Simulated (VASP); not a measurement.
Zr3AlN3, 7 atoms in the cell. Symmetry: P4/mmm, No. 123, tetragonal system. The conventional cell has a = 3.265 Å, b = 3.265 Å, c = 8.376 Å, α = 90.00°, β = 90.00°, γ = 90.00°. Zr (site symmetry 4mm) has 5 N at 2.31 Å and 4 Al at 2.97 Å within 3.1 Å. Within 2.9 Å of Zr (site symmetry 4/mmm) lie 6 N at 2.22 to 2.31 Å. Al (site symmetry 4/mmm) has 2 N at 1.97 Å within 2.6 Å. Within 2.6 Å of N (site symmetry 4mm) lie 1 Al at 1.97 Å and 5 Zr at 2.22 to 2.31 Å. N (site symmetry 4/mmm) has 6 Zr at 2.31 Å and 12 N at 3.20 to 3.27 Å within 3.3 Å. The cell was generated, and may not be a known phase.

| Quantity | Value |
| --- | --- |
| Program | VASP 6.6.1 |
| Task | single point |
| Functional | PBE |
| Potentials or basis | VASP PAW PBE potentials, release 64 (Zr_sv, Al, N) |
| Cutoff | 600 eV |
| k mesh | 6 × 6 × 2 |
| Occupations | gaussian, width 0.1 eV |
| Spin | collinear spin |
| Starting moments | [1.0, 1.0, 1.0, 0.0, 0.0, 0.0, 0.0] μB |
| Dipole correction | no |
| Further INCAR settings | ALGO = Normal; EDIFF = 1e-06; NBANDS = 40 |

Potentials or basis: VASP PAW PBE potentials, release 64 (Zr_sv, Al, N).

Command:

```sh
$ cat potpaw_PBE.64/Zr_sv/POTCAR potpaw_PBE.64/Al/POTCAR potpaw_PBE.64/N/POTCAR > POTCAR
$ mpirun -np 1 vasp_std > vasp.out
```

Hardware: 1 thread of Oxide Virtual Turin-like Processor, on a shared host.

Estimate the wall time of this run.

It took 3.7 min on 1 thread of Oxide Virtual Turin-like Processor, on a shared host, peak memory 0.3 GiB. Counts: scf iterations 15, k points 20.
